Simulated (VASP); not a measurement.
# Cd (P6_3/mmc) in VASP: relaxation of cell and atoms with PBEsol

Aim: the relaxation of cell and atoms of Cd with PBEsol.

All numbers are computed with VASP 6.6.1; they aren't measurements. Logs are shortened: lines on timing, memory, paths and dates and some standing lists are left out, and cuts for length are marked.

## (1) The cell of the first run

It takes space group P6_3/mmc (No. 194, hexagonal). Conventional cell: a = 2.979 Å, b = 2.979 Å, c = 5.618 Å, α = 90.00°, β = 90.00°, γ = 120.00°. Cd (site symmetry -6m2) has 12 Cd at 2.98 to 3.29 Å within 3.9 Å.

## (2) Relaxation of cell and atoms, PBEsol

Input file INCAR:

```
PREC = Accurate
ENCUT = 500
EDIFF = 1E-7
ISMEAR = 0
SIGMA = 0.1
LREAL = F
LASPH = T
NELM = 120
ALGO = Normal
ISIF = 3
LWAVE = F
LCHARG = F
GGA = PS
IBRION = 2
NSW = 50
EDIFFG = -0.03
GGA_COMPAT = F
NELMIN = 4
```

Input file KPOINTS:

```
regular mesh
0
Gamma
  9 9 4
```

Input file POSCAR:

```
Cd
1.0
    2.9788700000      0.0000000000      0.0000000000
   -1.4894350000      2.5797770000      0.0000000000
    0.0000000000      0.0000000000      5.6176500000
Cd
2
Direct
    0.3333333333      0.6666666667      0.2500000000
    0.6666666667      0.3333333333      0.7500000000
```

Potentials or basis: VASP PAW PBE potentials, release 64 (Cd).

On the command line:

```console
$ cat potpaw_PBE.64/Cd/POTCAR > POTCAR
$ mpirun -np 1 vasp_std > vasp.out
```

OUTCAR:

```text
PREC = Accurate
   ENCUT = 500
   EDIFF = 1E-7
   ISMEAR = 0
   LREAL = F
   LASPH = T
   NELM = 120
   ISIF = 3
   GGA = PS
   IBRION = 2
   NSW = 50
   EDIFFG = -0.03
   NELMIN = 4

 ion  position               nearest neighbor table
   1  0.333  0.667  0.250-   2 3.29   2 3.29   2 3.29   2 3.29   2 3.29   2 3.29
   2  0.667  0.333  0.750-   1 3.29   1 3.29   1 3.29   1 3.29   1 3.29   1 3.29

  LATTYP: Found a hexagonal cell.
 ALAT       =     2.9788700000
 C/A-ratio  =     1.8858325472

  Lattice vectors:

 A1 = (   2.9788700000,   0.0000000000,   0.0000000000)
 A2 = (  -1.4894350000,   2.5797770000,   0.0000000000)
 A3 = (   0.0000000000,   0.0000000000,   5.6176500000)

Analysis of symmetry for initial positions (statically):
=====================================================================
 Subroutine PRICEL returns:
 Original cell was already a primitive cell.

 Routine SETGRP: Setting up the symmetry group for a
 hexagonal supercell.

 Subroutine GETGRP returns: Found 24 space group operations
 (whereof 12 operations were pure point group operations)
 out of a pool of 24 trial point group operations.

The static configuration has the point symmetry D_3d.
 The point group associated with its full space group is D_6h.

Analysis of symmetry for dynamics (positions and initial velocities):
=====================================================================
 Subroutine PRICEL returns:
 Original cell was already a primitive cell.

 Routine SETGRP: Setting up the symmetry group for a
 hexagonal supercell.

 Subroutine GETGRP returns: Found 24 space group operations
 (whereof 12 operations were pure point group operations)
 out of a pool of 24 trial point group operations.

The dynamic configuration has the point symmetry D_3d.
 The point group associated with its full space group is D_6h.

 Subroutine INISYM returns: Found 24 space group operations
 (whereof 12 operations are pure point group operations),
 and found     1 'primitive' translations

----------------------------------------------------------------------------------------

                                     Primitive cell

  volume of cell :      43.1706

  direct lattice vectors                    reciprocal lattice vectors
     2.978870000  0.000000000  0.000000000     0.335697765  0.193815202  0.000000000
    -1.489435000  2.579777000  0.000000000     0.000000000  0.387630404  0.000000000
     0.000000000  0.000000000  5.617650000     0.000000000  0.000000000  0.178010378

  length of vectors
     2.978870000  2.978869918  5.617650000     0.387630393  0.387630404  0.178010378

  position of ions in fractional coordinates (direct lattice)
     0.333333333  0.666666667  0.250000000
     0.666666667  0.333333333  0.750000000

  ion indices of the primitive-cell ions
   primitive index   ion index
                 1           1
                 2           2

----------------------------------------------------------------------------------------

 KPOINTS: regular mesh

Automatic generation of k-mesh.
 Grid dimensions read from file:
 generate k-points for:    9    9    4

 Generating k-lattice:

  Cartesian coordinates                     Fractional coordinates (reciprocal lattice)
     0.037299752  0.021535022  0.000000000     0.111111111  0.000000000  0.000000000
     0.000000000  0.043070045  0.000000000     0.000000000  0.111111111  0.000000000
     0.000000000  0.000000000  0.044502595     0.000000000  0.000000000  0.250000000

  Length of vectors
     0.043070044  0.043070045  0.044502595

  Shift w.r.t. Gamma in fractional coordinates (k-lattice)
     0.000000000  0.000000000  0.000000000

 Subroutine IBZKPT returns following result:
 ===========================================

 Found     36 irreducible k-points:

 Following reciprocal coordinates:
            Coordinates               Weight
  0.000000  0.000000  0.000000      1.000000
  0.111111  0.000000  0.000000      6.000000
  0.222222  0.000000  0.000000      6.000000
  0.333333  0.000000  0.000000      6.000000
  0.444444  0.000000  0.000000      6.000000
  0.111111  0.111111  0.000000      6.000000
[... 16 lines left out ...]
  0.333333  0.222222  0.250000     24.000000
  0.333333  0.333333  0.250000      4.000000
 [... further k-points ...]
   k-points           NKPTS =     36   k-points in BZ     NKDIM =     36   number of bands    NBANDS=     16
   number of dos      NEDOS =    301   number of ions     NIONS =      2
   total plane-waves  NPLWV =  24192
   dimension x,y,z NGX =    24 NGY =   24 NGZ =   42
   dimension x,y,z NGXF=    48 NGYF=   48 NGZF=   84
   ions per type =               2
   NGX,Y,Z   is equivalent  to a cutoff of  13.39, 13.39, 12.43 a.u.
   NGXF,Y,Z  is equivalent  to a cutoff of  26.79, 26.79, 24.86 a.u.
 SYSTEM =  unknown system
   PREC   = accura    normal or accurate (medium, high low for compatibility)
   ISTART =      0    job   : 0-new  1-cont  2-samecut
   ICHARG =      2    charge: 1-file 2-atom 10-const
   ISPIN  =      1    spin polarized calculation?
   LNONCOLLINEAR =      F non collinear calculations
   LSORBIT =      F    spin-orbit coupling
   LASPH  =      T    aspherical Exc in radial PAW
   ENCUT  =  500.0 eV  36.75 Ry    6.06 a.u.   5.43  5.43 10.24*2*pi/ulx,y,z
   NELM   =    120;   NELMIN=  4; NELMDL= -5     # of ELM steps
   EDIFF  = 0.1E-06   stopping-criterion for ELM
   LREAL  =      F    real-space projection
   EDIFFG = -.3E-01   stopping-criterion for IOM
   NSW    =     50    number of steps for IOM
   IBRION =      2    ionic relax: 0-MD 1-quasi-New 2-CG
   NFREE  =      1    steps in history (QN), initial steepest desc. (CG)
   ISIF   =      3    stress and relaxation
   ISYM   =      2    0-nonsym 1-usesym 2-fastsym
   POTIM  = 0.5000    time-step for ionic-motion
   TEBEG  =    0.0;   TEEND  =   0.0 temperature during run
   PSTRESS=    0.0 pullay stress
   NELECT =      24.0000    total number of electrons
   NUPDOWN=      -1.0000    fix difference up-down
   EMIN   =  10.00;   EMAX   =-10.00  energy-range for DOS
   EFERMI =   0.00;   METHOD = LEGACY
   ISMEAR =     0;   SIGMA  =   0.10  broadening in eV -4-tet -1-fermi 0-gaus
   EFERMI_NEDOS =   21; number of points for ismear=-14 and -15
   IALGO  =     38    algorithm
   IMIX   =      4    mixing-type and parameters
     AMIX     =   0.40;   BMIX     =  1.00
     AMIX_MAG =   1.60;   BMIX_MAG =  1.00
  volume/ion in A,a.u.               =      21.59       145.66
  Fermi-wavevector in a.u.,A,eV,Ry     =   1.346116  2.543790 24.654137  1.812028
  Thomas-Fermi vector in A             =   2.473974
   LORBIT       =      0    0 simple, 1 ext, 2 COOP (PROOUT), +10 PAW based schemes
   GGA     = PS    functional components
   LHFCALC =     F    Hartree Fock is set to
   AEXX    =    0.0000 exact exchange contribution
   IVDW    =     0    specifies the selected vdW correction
   LEPSILON=     F    determine dielectric tensor
   LRPA    =     F    only Hartree local field effects (RPA)
 conjugate gradient relaxation of ions
 non-spin polarized calculation
 Gauss-broadening in eV      SIGMA  =   0.10
  energy-cutoff  :      500.00
  volume of cell :       43.17
 maximum number of plane-waves:      1130
 NGX is ok and might be reduce to    24

--------------------------------------- Ionic step        1  -------------------------------------------

 number of electron      23.9999993 magnetization

 Free energy of the ion-electron system (eV)
  ---------------------------------------------------
  ext. energy  EPLUGINS =         0.00000000
  ---------------------------------------------------
  free energy    TOTEN  =        -2.36077803 eV

  energy without entropy =       -2.35315187  energy(sigma->0) =       -2.35696495

------------------------ aborting loop because EDIFF is reached ----------------------------------------

  FORCE on cell =-STRESS in cart. coord.  units (eV):
  Direction    XX          YY          ZZ          XY          YZ          ZX
  --------------------------------------------------------------------------------------
  -------------------------------------------------------------------------------------
  Total       -0.3451040     -0.3451039      0.0979666     -0.0000000      0.0000000     -0.0000000
  in kB      -12.8077295    -12.8077285      3.6358015     -0.0000000      0.0000000     -0.0000000
  external PRESSURE =      -7.3265522 kB  Pullay stress =       0.0000000 kB
[... 89 lines left out ...]
  FREE ENERGIE OF THE ION-ELECTRON SYSTEM (eV)
  ---------------------------------------------------
  free  energy   TOTEN  =        -2.3676304354 eV

  energy  without entropy=       -2.3635590648  energy(sigma->0) =       -2.36559475

[... ionic steps 4 to 11 ...]

--------------------------------------- Ionic step       12  -------------------------------------------

 number of electron      24.0000018 magnetization

------------------------ aborting loop because EDIFF is reached ----------------------------------------

  FORCE on cell =-STRESS in cart. coord.  units (eV):
  Direction    XX          YY          ZZ          XY          YZ          ZX
  --------------------------------------------------------------------------------------
  -------------------------------------------------------------------------------------
  Total        0.0936979      0.0936979      0.0118176      0.0000000      0.0000000      0.0000000
  in kB        3.4768472      3.4768469      0.4385149      0.0000000      0.0000000      0.0000000
  external PRESSURE =       2.4640697 kB  Pullay stress =       0.0000000 kB
[... 57 lines left out ...]
  energy  without entropy=       -2.3857193368  energy(sigma->0) =       -2.38790813

--------------------------------------- Ionic step       14  -------------------------------------------

 number of electron      24.0000019 magnetization

 Free energy of the ion-electron system (eV)
  ---------------------------------------------------
  ext. energy  EPLUGINS =         0.00000000
  ---------------------------------------------------
  free energy    TOTEN  =        -2.39016338 eV

  energy without entropy =       -2.38583137  energy(sigma->0) =       -2.38799738

 E-fermi :   3.0199     XC(G=0): -11.1741

 val. band max:        2.4413536622   @ k =   0.2222   0.1111   0.0000
 cond. band min:       3.0706249665   @ k =   0.3333   0.2222   0.2500
 fundamental gap:      0.6292713042
 Fermi energy:         3.0198512316

 k-point     1 :       0.0000    0.0000    0.0000
  band No.  band energies     occupation
      1      -7.2089      2.00000
      2      -7.0367      2.00000
      3      -6.4932      2.00000
      4      -6.4932      2.00000
      5      -6.4582      2.00000
      6      -6.4582      2.00000
[... 8 lines left out ...]
     15      15.9307      0.00000
     16      17.8710      0.00000
[... 420 lines left out ...]
  band No.  band energies     occupation
      1      -6.6101      2.00000
      2      -6.5107      2.00000
      3      -6.5107      2.00000
      4      -6.3639      2.00000
      5      -6.3066      2.00000
      6      -6.3066      2.00000
[... 8 lines left out ...]
     15       5.8407      0.00000
     16       6.0760      0.00000

 [... further k-points ...]

------------------------ aborting loop because EDIFF is reached ----------------------------------------

  FORCE on cell =-STRESS in cart. coord.  units (eV):
  Direction    XX          YY          ZZ          XY          YZ          ZX
  --------------------------------------------------------------------------------------
  -------------------------------------------------------------------------------------
  Total        0.0444456      0.0444456     -0.0204204     -0.0000000      0.0000000      0.0000000
  in kB        1.6451131      1.6451130     -0.7558443     -0.0000000      0.0000000      0.0000000
  external PRESSURE =       0.8447939 kB  Pullay stress =       0.0000000 kB
[... 17 lines left out ...]
  FREE ENERGIE OF THE ION-ELECTRON SYSTEM (eV)
  ---------------------------------------------------
  free  energy   TOTEN  =        -2.3901633792 eV

  energy  without entropy=       -2.3858313712  energy(sigma->0) =       -2.38799738

 reached required accuracy - stopping structural energy minimisation
```

Wall time 2.9 min (1 thread of Intel Xeon 8481C, shared host); peak memory 0.17 GiB.

Results:

```
Free energy                           : -2.3902 eV
Relaxed volume                        : 21.64 Å³/atom
Relaxed cell                          : a = 2.911 Å, b = 2.911 Å, c = 5.898 Å, α = 90.00°, β = 90.00°, γ = 120.00°
Space group after relaxing (to 0.1 Å) : P6_3/mmc (No. 194)
Energy gained by relaxing             : 14.7 meV/atom
Ionic steps                           : 14
Pressure after relaxing               : 0.1 GPa
Band gap on the k mesh                : zero (bands 12 and 13 overlap by 4.63 eV)
```

The path:
```tsv
step	energy change (eV)	largest force (eV/Å)	pressure (GPa)	volume (Å³)
1	0.0000	0.0000	-0.73	43.17
2	-0.0048	0.0000	0.07	42.56
3	-0.0069	0.0000	2.62	41.20
4	-0.0082	0.0000	1.07	41.96
5	-0.0085	0.0000	2.08	41.45
6	-0.0088	0.0000	1.59	41.69
7	-0.0103	0.0000	1.79	41.62
8	-0.0125	0.0000	2.41	41.41
9	-0.0153	0.0000	2.19	41.56
10	-0.0222	0.0000	1.59	42.01
11	-0.0289	0.0000	0.52	42.91
12	-0.0293	0.0000	0.25	43.18
13	-0.0293	0.0000	0.15	43.26
14	-0.0294	0.0000	0.08	43.29
```

Final structure:
```
CELL_PARAMETERS angstrom
2.91103 0.00000 0.00000
-1.45552 2.52103 0.00000
0.00000 0.00000 5.89818
ATOMIC_POSITIONS crystal
Cd 0.33333 0.66667 0.25000
Cd 0.66667 0.33333 0.75000
```

Caveat: the PAW data sets were made with another functional, which shifts forces and pressure a little.

The gap in the log of VASP goes by the Fermi energy; the results here count the filled bands.